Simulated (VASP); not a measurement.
# H2CO in VASP: single point with PBE+D3(BJ)

Aim: the single point of H2CO with PBE+D3(BJ).

All numbers are computed with VASP 6.6.1; they aren't measurements. Logs are shortened: lines on timing, memory, paths and dates and some standing lists are left out, and cuts for length are marked.

## Step 1: The cell of the first run

The cell holds a disordered packing, 40 atoms: a = 8.188 Å, b = 8.188 Å, c = 8.188 Å, α = 90.00°, β = 90.00°, γ = 90.00°.

## Step 2: Single point, PBE+D3(BJ)

INCAR

```
SYSTEM = H2CO
PREC     = Accurate       ! precision mode
ENCUT    = 520            ! plane-wave cutoff, eV
EDIFF    = 1E-6           ! SCF threshold, eV
ISMEAR   = -1             ! smearing method
SIGMA    = 0.02           ! smearing width, eV
LREAL    = Auto         
LASPH    = .TRUE.         ! aspherical terms in the spheres
NELM     = 120            ! most SCF steps
ALGO     = Normal         ! electronic algorithm
ISIF     = 2              ! what is computed and relaxed
LWAVE    = .FALSE.        ! write WAVECAR
LCHARG   = .FALSE.        ! write CHGCAR
GGA      = PE             ! functional
IVDW     = 12             ! dispersion correction
NBANDS   = 86             ! bands
GGA_COMPAT= .FALSE.
```

KPOINTS

```
regular mesh
0
G
  1 1 1
  0 0 0
```

POSCAR

```
H2CO
1.0
    8.1882440000      0.0000000000      0.0000000000
    0.0000000000      8.1882440000      0.0000000000
    0.0000000000      0.0000000000      8.1882440000
O C H
10 10 20
Direct
    0.4541510976      0.1889782474      0.5388090536
    0.5739325794      0.8308130534      0.7590760608
    0.3304493613      0.4203831737      0.0075229805
    0.9839350171      0.0815681604      0.4368580125
    0.8241693823      0.4673041009      1.0168969073
    0.8221054478      0.0244863245      0.9970758077
    0.6567586408      0.8369071562      0.3986813290
    0.3277259447      0.8164143619      0.0755106956
    0.3377158766      0.6036336973      0.4608069813
   -0.0178670787      0.5435475543      0.5861574228
    0.3845635279      0.1058712955      0.4356245368
    0.7102866011      0.7814862381      0.7197025394
    0.4237538598      0.5335942603      0.0486917586
    0.8578762431      0.1581047170      0.4493515337
    0.9556383518      0.4484477991      0.9431570432
    0.7021652017      0.0933655617      0.9460514367
    0.6964619032      0.7782010404      0.2676642269
    0.1851679066      0.8247922265      0.1259488603
    0.4135196753      0.5344857823      0.5709038470
    0.0651177469      0.6692277367      0.5870367322
    0.3075018282      0.1509847533      0.3332460537
    0.3944191209     -0.0321314314      0.4379205114
    0.8271859021      0.8595371608      0.7094195044
    0.7387664559      0.6515926980      0.7043634752
    0.4971884082      0.5998722070     -0.0459072788
    0.4605993666      0.5463076088      0.1825544036
    0.8514157614      0.2805119144      0.3895584939
    0.7480480552      0.1191586377      0.5076790579
    0.9942791153      0.3310966307      0.9028797872
    1.0252503467      0.5623550055      0.9238000235
    0.6963031390      0.1718927770      0.8368338804
    0.5795503896      0.0488993733      0.9910305555
    0.6306724616      0.8044704090      0.1547706688
    0.7963612223      0.6875344702      0.2583215644
    0.1192074882      0.9395421045      0.1296492874
    0.1218332038      0.7105797043      0.1599121863
    0.5397250009      0.5097918430      0.5389678178
    0.3696763311      0.5116848008      0.6929813034
    0.1604129042      0.6779231298      0.6773247109
    0.0376881783      0.7741586597      0.5069951506
```

Potentials or basis: VASP PAW PBE potentials, release 64 (O, C, H).

Started as:

```console
cat potpaw_PBE.64/O/POTCAR potpaw_PBE.64/C/POTCAR potpaw_PBE.64/H/POTCAR > POTCAR
mpirun -np 1 vasp_gam > vasp.out
```

OUTCAR:

```text
SYSTEM = H2CO
   PREC = Accurate
   ENCUT = 520
   EDIFF = 1E-6
   ISMEAR = -1
   LREAL = Auto
   LASPH = .TRUE.
   NELM = 120
   ISIF = 2
   GGA = PE
   IVDW = 12
 IVDW          = 12

 ion  position               nearest neighbor table
   1  0.454  0.189  0.539-  11 1.23
   2  0.574  0.831  0.759-  12 1.23
   3  0.330  0.420  0.008-  13 1.25
   4  0.984  0.082  0.437-  14 1.21
   5  0.824  0.467  0.017-  15 1.24
   6  0.822  0.024  0.997-  16 1.21
   7  0.657  0.837  0.399-  17 1.22
   8  0.328  0.816  0.076-  18 1.24
   9  0.338  0.604  0.461-  19 1.23
  10  0.982  0.544  0.586-  20 1.23
  11  0.385  0.106  0.436-  21 1.11  22 1.13   1 1.23
  12  0.710  0.781  0.720-  24 1.10  23 1.15   2 1.23
  13  0.424  0.534  0.049-  25 1.12  26 1.14   3 1.25
  14  0.858  0.158  0.449-  28 1.07  27 1.12   4 1.21
  15  0.956  0.448  0.943-  29 1.06  30 1.10   5 1.24
  16  0.702  0.093  0.946-  31 1.10  32 1.13   6 1.21
  17  0.696  0.778  0.268-  33 1.09  34 1.11   7 1.22
[... 21 lines left out ...]
  39  0.160  0.678  0.677-  20 1.08
  40  0.038  0.774  0.507-  20 1.10

  LATTYP: Found a simple cubic cell.
 ALAT       =     8.1882440000

  Lattice vectors:

 A1 = (   8.1882440000,   0.0000000000,   0.0000000000)
 A2 = (   0.0000000000,   8.1882440000,   0.0000000000)
 A3 = (   0.0000000000,   0.0000000000,   8.1882440000)

Analysis of symmetry for initial positions (statically):
=====================================================================
 Subroutine PRICEL returns:
 Original cell was already a primitive cell.

 Routine SETGRP: Setting up the symmetry group for a
 simple cubic supercell.

 Subroutine GETGRP returns: Found  1 space group operations
 (whereof  1 operations were pure point group operations)
 out of a pool of 48 trial point group operations.

The static configuration has the point symmetry C_1 .

Analysis of symmetry for dynamics (positions and initial velocities):
=====================================================================
 Subroutine PRICEL returns:
 Original cell was already a primitive cell.

 Routine SETGRP: Setting up the symmetry group for a
 simple cubic supercell.

 Subroutine GETGRP returns: Found  1 space group operations
 (whereof  1 operations were pure point group operations)
 out of a pool of 48 trial point group operations.

[... 153 lines left out ...]
   LREAL  =      T    real-space projection
   EDIFFG = 0.1E-04   stopping-criterion for IOM
   NSW    =      0    number of steps for IOM
   IBRION =     -1    ionic relax: 0-MD 1-quasi-New 2-CG
   NFREE  =      0    steps in history (QN), initial steepest desc. (CG)
   ISIF   =      2    stress and relaxation
   ISYM   =      2    0-nonsym 1-usesym 2-fastsym
   POTIM  = 0.5000    time-step for ionic-motion
   TEBEG  =    0.0;   TEEND  =   0.0 temperature during run
   PSTRESS=    0.0 pullay stress
   NELECT =     120.0000    total number of electrons
   NUPDOWN=      -1.0000    fix difference up-down
   EMIN   =  10.00;   EMAX   =-10.00  energy-range for DOS
   EFERMI =   0.00;   METHOD = LEGACY
   ISMEAR =    -1;   SIGMA  =   0.02  broadening in eV -4-tet -1-fermi 0-gaus
   EFERMI_NEDOS =   21; number of points for ismear=-14 and -15
   IALGO  =     38    algorithm
   IMIX   =      4    mixing-type and parameters
     AMIX     =   0.40;   BMIX     =  1.00
     AMIX_MAG =   1.60;   BMIX_MAG =  1.00
  volume/ion in A,a.u.               =      13.72        92.62
  Fermi-wavevector in a.u.,A,eV,Ry     =   0.986153  1.863560 13.231645  0.972499
  Thomas-Fermi vector in A             =   2.117513
   LORBIT       =      0    0 simple, 1 ext, 2 COOP (PROOUT), +10 PAW based schemes
   GGA     = PE    functional components
   LHFCALC =     F    Hartree Fock is set to
   AEXX    =    0.0000 exact exchange contribution
   IVDW    =    12    specifies the selected vdW correction
   LEPSILON=     F    determine dielectric tensor
   LRPA    =     F    only Hartree local field effects (RPA)
 non-spin polarized calculation
  energy-cutoff  :      520.00
  volume of cell :      549.00
 maximum number of plane-waves:      7386
 NGX is ok and might be reduce to    64

 number of electron     120.0000019 magnetization

 Free energy of the ion-electron system (eV)
  ---------------------------------------------------
  ext. energy  EPLUGINS =         0.00000000
  ---------------------------------------------------
  free energy    TOTEN  =      -222.14928195 eV

  energy without entropy =     -222.14928195  energy(sigma->0) =     -222.14928195

 E-fermi :  -2.0235     XC(G=0):  -6.4279

 val. band max:       -2.5598003577   @ k =   0.0000   0.0000   0.0000
 cond. band min:      -0.0576181597   @ k =   0.0000   0.0000   0.0000
 fundamental gap:      2.5021821981
 Fermi energy:        -2.0234790192

 k-point     1 :       0.0000    0.0000    0.0000
  band No.  band energies     occupation
      1     -23.6210      2.00000
      2     -23.5941      2.00000
      3     -23.5756      2.00000
      4     -23.4922      2.00000
      5     -23.3885      2.00000
      6     -23.3085      2.00000
[... 64 lines left out ...]
     71       2.6192      0.00000
     72       3.6438      0.00000
 [bands above 72 left out]

------------------------ aborting loop because EDIFF is reached ----------------------------------------

 Edisp (eV)   -1.65878

 E8    (eV) :    -0.3864

  FORCE on cell =-STRESS in cart. coord.  units (eV):
  Direction    XX          YY          ZZ          XY          YZ          ZX
  --------------------------------------------------------------------------------------
  -------------------------------------------------------------------------------------
  Total      -0.42250    -0.80801    -2.19726    -2.36920    -0.10500     0.07246
  in kB      -1.23300    -2.35807    -6.41238    -6.91416    -0.30642     0.21146
  external pressure =       -3.33 kB  Pullay stress =        0.00 kB

 VOLUME and BASIS-vectors are now :
 -----------------------------------------------------------------------------
  energy-cutoff  :      520.00
  volume of cell :      549.00
      direct lattice vectors                 reciprocal lattice vectors
     8.188244000  0.000000000  0.000000000     0.122126307  0.000000000  0.000000000
     0.000000000  8.188244000  0.000000000     0.000000000  0.122126307  0.000000000
     0.000000000  0.000000000  8.188244000     0.000000000  0.000000000  0.122126307

 POSITION                                       TOTAL-FORCE (eV/Angst)
 -----------------------------------------------------------------------------------
      3.71870      1.54740      4.41190        -0.349512      0.123325     -0.529422
      4.69950      6.80290      6.21550         1.089295     -0.130460     -0.294394
      2.70580      3.44220      0.06160         0.404598      1.438318      0.381873
      8.05670      0.66790      3.57710         0.512000     -0.901392      0.333564
      6.74850      3.82640      0.13836         0.788062     -0.539785     -0.532699
      6.73160      0.20050      8.16430         1.551089      0.071297      0.397836
[... 32 lines left out ...]
      1.31350      5.55100      5.54610         0.706598      0.615005      0.652207
      0.30860      6.33900      4.15140         0.145739      0.159218     -0.151496
 -----------------------------------------------------------------------------------
    total drift:                                0.017173      0.000442      0.003409

  FREE ENERGIE OF THE ION-ELECTRON SYSTEM (eV)
  ---------------------------------------------------
  free  energy   TOTEN  =      -223.8080608489 eV

  energy  without entropy=     -223.8080608489  energy(sigma->0) =     -223.80806085
```

stdout:

```text
POSCAR found type information on POSCAR O C H
 POSCAR found :  3 types and      40 ions
 scaLAPACK will be used
 LDA part: xc-table for (Slater+PW92), standard interpolation
 POSCAR, INCAR and KPOINTS ok, starting setup
 FFT: planning ... GRIDC
 FFT: planning ... GRID_SOFT
 FFT: planning ... GRID
 WAVECAR not read
 entering main loop
```

It took 93 s on 1 thread of Intel Xeon 8481C, shared host; peak memory 0.54 GiB.

What came out:

```yaml
Free_energy: -223.8081 eV
Pressure: -0.3 GPa
Largest_force: 3.208 eV/Å
Band_gap_on_the_k_mesh: 2.50 eV
Dispersion_energy_per_atom: -0.041 eV
```

Forces in eV/Å, atoms in the order of the input:
```
O   -0.350  0.123 -0.529
O    1.089 -0.130 -0.294
O    0.405  1.438  0.382
O    0.512 -0.901  0.334
O    0.788 -0.540 -0.533
O    1.551  0.071  0.398
O    0.072  0.167  0.071
O   -1.169  0.305  0.551
O   -0.660 -0.191  0.476
O   -0.186  0.283 -0.248
C    0.051 -1.045  0.277
C    0.097  0.604  0.447
C    0.414 -1.885 -0.006
C    0.772  1.595 -1.289
C   -2.120  1.968  1.386
C   -2.070 -1.245 -0.326
C    0.128 -0.453  0.333
C    1.584 -0.791 -0.808
C    0.508  0.981 -1.864
C   -0.743 -1.045 -0.189
H    0.126  0.562  0.145
H    0.040  0.529  0.149
H   -1.064 -0.107  0.067
H   -0.167 -0.448 -0.250
H   -0.336  0.070  0.388
H   -0.376  0.292 -0.820
H   -0.153  0.093  0.127
H   -1.014 -0.783  0.847
H    0.697 -1.131 -0.525
H    0.644 -0.362 -0.335
H    0.334  0.541 -0.019
H    0.150  0.737  0.046
H   -0.268  0.263 -0.462
H    0.208 -0.047 -0.035
H   -0.359  0.647  0.161
H   -0.233 -0.039  0.203
H    0.793 -0.602  0.450
H   -0.550 -0.300  0.795
H    0.707  0.615  0.652
H    0.146  0.159 -0.151
```

Caveat: the k points lie up to 0.77 Å⁻¹ apart.
